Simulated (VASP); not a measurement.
# F (Fm-3m) in VASP: notebook, part 2 of 2

VASP 6.6.1. Earlier steps stand in the parts before.

### 3 Relaxation of cell and atoms, PBE, target pressure 110 GPa, at which the enthalpy is minimised

This run uses another cell than the first one, of 5.94 Å³/atom.

INCAR reads:

```
ALGO     = Normal         # electronic algorithm
EDIFF    = 1E-7           # SCF threshold, eV
EDIFFG   = -0.005         # ionic threshold
ENCUT    = 600            # plane-wave cutoff, eV
GGA      = PE             # functional
GGA_COMPAT= False        
IBRION   = 2              # ionic algorithm
ISIF     = 3              # what is computed and relaxed
ISMEAR   = -1             # smearing method
LASPH    = True           # aspherical terms in the spheres
LCHARG   = False          # write CHGCAR
LREAL    = False          # projectors in reciprocal space
LWAVE    = False          # write WAVECAR
NELM     = 120            # most SCF steps
NELMIN   = 4            
NSW      = 60             # ionic steps
PREC     = Accurate       # precision mode
PSTRESS  = 1100.0       
SIGMA    = 0.08           # smearing width, eV
```

KPOINTS reads:

```
k-points
0
Gamma
  21 21 21
```

POSCAR reads:

```
F
1.0
    0.0000000000      1.4377491003      1.4377491003
    1.4377491003      0.0000000000      1.4377491003
    1.4377491003      1.4377491003      0.0000000000
F
1
Direct
    0.0000000000      0.0000000000      0.0000000000
```

Potentials or basis: VASP PAW PBE potentials, release 64 (F).

On the command line:

```bash
> cat potpaw_PBE.64/F/POTCAR > POTCAR
> mpirun -np 1 vasp_std > vasp.out
```

Wall time 9.4 s (1 thread of Intel Xeon 8481C, shared host); peak memory 0.12 GiB.

It converged, with:

```
Free energy                                                : 0.0536 eV
Relaxed volume                                             : 5.96 Å³/atom
Relaxed cell                                               : a = 2.035 Å, b = 2.035 Å, c = 2.035 Å, α = 60.00°, β = 60.00°, γ = 60.00°
Space group after relaxing (to 0.1 Å)                      : Fm-3m (No. 225)
Energy change on relaxing (the run minimises the enthalpy) : -10.8 meV/atom
Ionic steps                                                : 3
Pressure after relaxing                                    : 110.0 GPa
Band gap on the k mesh                                     : zero (an odd number of electrons rules out a gap without spin polarisation)
```

Step by step:
| step | energy change (eV) | largest force (eV/Å) | pressure (GPa) | volume (Å³) |
| --- | --- | --- | --- | --- |
| 1 | 0.0000 | 0.0000 | 111.29 | 5.94 |
| 2 | -0.0282 | 0.0000 | 107.96 | 5.99 |
| 3 | -0.0108 | 0.0000 | 110.00 | 5.96 |

Final structure:
```yaml
crystal:
  lattice:
    - [0.00000, 1.43901, 1.43901]
    - [1.43901, 0.00000, 1.43901]
    - [1.43901, 1.43901, 0.00000]
  atoms:
    - { symbol: F, position: [0.00000, 0.00000, 0.00000] }
```

Levels at points of the mesh, in eV from the Fermi level:
| k point | band 2 | band 3 | band 4 | band 5 | band 6 | band 7 |
| --- | --- | --- | --- | --- | --- | --- |
| (0.00, 0.00, 0.00) | 1.21 | 1.21 | 1.21 | 20.72 | 42.22 | 42.22 |

Caveat: the cell is relaxed towards a set pressure, so the run minimises the enthalpy, not the energy; an odd number of electrons without spin polarisation forces a metal; a magnetic or distorted state may lie lower.

### 4 Relaxation of cell and atoms, PBE, target pressure 110 GPa, at which the enthalpy is minimised

INCAR reads:

```
ALGO = Normal
EDIFF = 1E-7
EDIFFG = -0.005
ENCUT = 600
GGA = PE
GGA_COMPAT = False
IBRION = 2
ISIF = 3
ISMEAR = -1
LASPH = True
LCHARG = False
LREAL = False
LWAVE = False
NELM = 120
NELMIN = 4
NSW = 32
PREC = Accurate
PSTRESS = 1100.0
SIGMA = 0.08
```

KPOINTS is that of step 3.

POSCAR reads:

```
F
1.0
    0.0000000000      1.4403220034      1.4403220034
    1.4403220034      0.0000000000      1.4403220034
    1.4403220034      1.4403220034      0.0000000000
F
1
Direct
    0.0000000000      0.0000000000      0.0000000000
```

Potentials or basis: VASP PAW PBE potentials, release 64 (F).

On the command line:

```bash
> cat potpaw_PBE.64/F/POTCAR > POTCAR
> mpirun -np 1 vasp_std > vasp.out
```

OUTCAR:

```text
EDIFF = 1E-7
   EDIFFG = -0.005
   ENCUT = 600
   GGA = PE
   IBRION = 2
   ISIF = 3
   ISMEAR = -1
   LASPH = True
   LREAL = False
   NELM = 120
   NELMIN = 4
   NSW = 32
   PREC = Accurate
   PSTRESS = 1100.0

 ion  position               nearest neighbor table
   1  0.000  0.000  0.000-

  LATTYP: Found a face centered cubic cell.
 ALAT       =     2.8806440068

  Lattice vectors:

 A1 = (   0.0000000000,   1.4403220034,   1.4403220034)
 A2 = (   1.4403220034,   0.0000000000,   1.4403220034)
 A3 = (   1.4403220034,   1.4403220034,   0.0000000000)

Analysis of symmetry for initial positions (statically):
[... 250 lines left out ...]
  ---------------------------------------------------
  free energy    TOTEN  =         0.05358676 eV

  energy without entropy =        0.07937498  energy(sigma->0) =        0.06648087

 E-fermi :   2.8863     XC(G=0): -13.5038

 val. band max:        2.8742932444   @ k =   0.3810   0.0952   0.0476
 cond. band min:       2.8952840038   @ k =  -0.0952   0.0476   0.0000
 fundamental gap:      0.0209907595
 Fermi energy:         2.8862689443

 k-point     1 :       0.0000    0.0000    0.0000
  band No.  band energies     occupation
      1     -23.7234      2.00000
      2       4.0984      0.00000
      3       4.0984      0.00000
      4       4.0984      0.00000
      5      23.6024      0.00000
      6      45.1069      0.00000
      7      45.1069      0.00000
[... 221 lines left out ...]
 k-point    24 :      -0.3810    0.0476    0.0000
  band No.  band energies     occupation
      1     -19.6147      2.00000
      2      -4.4608      2.00000
      3       3.0455      0.24055
      4       3.3358      0.00723
      5      28.4201      0.00000
      6      32.4695      0.00000
      7      41.6943      0.00000

 [... further k-points ...]

------------------------ aborting loop because EDIFF is reached ----------------------------------------

  FORCE on cell =-STRESS in cart. coord.  units (eV):
  Direction    XX          YY          ZZ          XY          YZ          ZX
  --------------------------------------------------------------------------------------
  -------------------------------------------------------------------------------------
  Total        4.0917029      4.0917029      4.0917029     -0.0000000     -0.0000000      0.0000000
  in kB     1100.0434218   1100.0434218   1100.0434218     -0.0000000     -0.0000000      0.0000000
  external PRESSURE =       0.0434218 kB  Pullay stress =    1100.0000000 kB
[... 20 lines left out ...]
  energy  without entropy=        0.0793749822  energy(sigma->0) =        0.06648087

  enthalpy is  TOTEN    =         4.1451281808 eV   P V=        4.0915414256

 reached required accuracy - stopping structural energy minimisation
```

CONTCAR:

```text
F
   1.00000000000000
     0.0000000000000000    1.4389916859848648    1.4389916859848648
     1.4389916859848648    0.0000000000000000    1.4389916859848648
     1.4389916859848648    1.4389916859848648    0.0000000000000000
  F
     1
Direct
     0.0000000000000000    0.0000000000000000    0.0000000000000000

  0.00000000E+00  0.00000000E+00  0.00000000E+00
```

Run time: 11 s. Hardware: 1 thread of Intel Xeon 8481C, shared host; peak memory 0.12 GiB.

Results:

| Item | Value |
| --- | --- |
| Free energy | 0.0536 eV |
| Relaxed volume | 5.96 Å³/atom |
| Relaxed cell | a = 2.035 Å, b = 2.035 Å, c = 2.035 Å, α = 60.00°, β = 60.00°, γ = 60.00° |
| Space group after relaxing (to 0.1 Å) | Fm-3m (No. 225) |
| Energy change on relaxing (the run minimises the enthalpy) | +11.3 meV/atom |
| Ionic steps | 3 |
| Pressure after relaxing | 110.0 GPa |
| Band gap on the k mesh | zero (an odd number of electrons rules out a gap without spin polarisation) |

Step by step:
```csv
step,energy change (eV),largest force (eV/Å),pressure (GPa),volume (Å³)
1,0.0000,0.0000,108.68,5.98
2,0.0293,0.0000,112.13,5.93
3,0.0113,0.0000,110.00,5.96
```

Final structure:
```xyz
1
Lattice="0.0000 1.4390 1.4390 1.4390 0.0000 1.4390 1.4390 1.4390 0.0000" Properties=species:S:1:pos:R:3 pbc="T T T"
F     0.0000    0.0000    0.0000
```

Levels at points of the mesh, in eV from the Fermi level:
```csv
k point,band 2,band 3,band 4,band 5,band 6,band 7
"(0.00, 0.00, 0.00)",1.21,1.21,1.21,20.72,42.22,42.22
```

Caveat: the cell is relaxed towards a set pressure, so the run minimises the enthalpy, not the energy; an odd number of electrons without spin polarisation forces a metal; a magnetic or distorted state may lie lower.

### 5 Summary

| task | cell | gap on the mesh (eV) | pressure (GPa) |
| --- | --- | --- | --- |
| single point | a = 2.036 Å, angles 60.0°, 1 atom | none | 108.9 |
| relaxation of cell and atoms | relaxed to 110 GPa from a = 2.033 Å, angles 60.0°, 1 atom | none | 110.0 |
| relaxation of cell and atoms | relaxed to 110 GPa from a = 2.037 Å, angles 60.0°, 1 atom | none | 110.0 |

Alike in all rows: level PBE; potentials or basis VASP PAW PBE potentials, release 64 (F); no spin polarisation; k mesh 21 × 21 × 21; cutoff (eV) 600; smearing fermi-dirac 0.08 eV.

Caveats: an odd number of electrons without spin polarisation forces a metal; a magnetic or distorted state may lie lower; the cell is relaxed towards a set pressure, so the run minimises the enthalpy, not the energy (at least some runs); the cell stands under pressure (at least some runs).

Total energies depend on the potentials used, so only differences within one code and one set of settings carry meaning.

The gap in the log of VASP goes by the Fermi energy; the results here count the filled bands.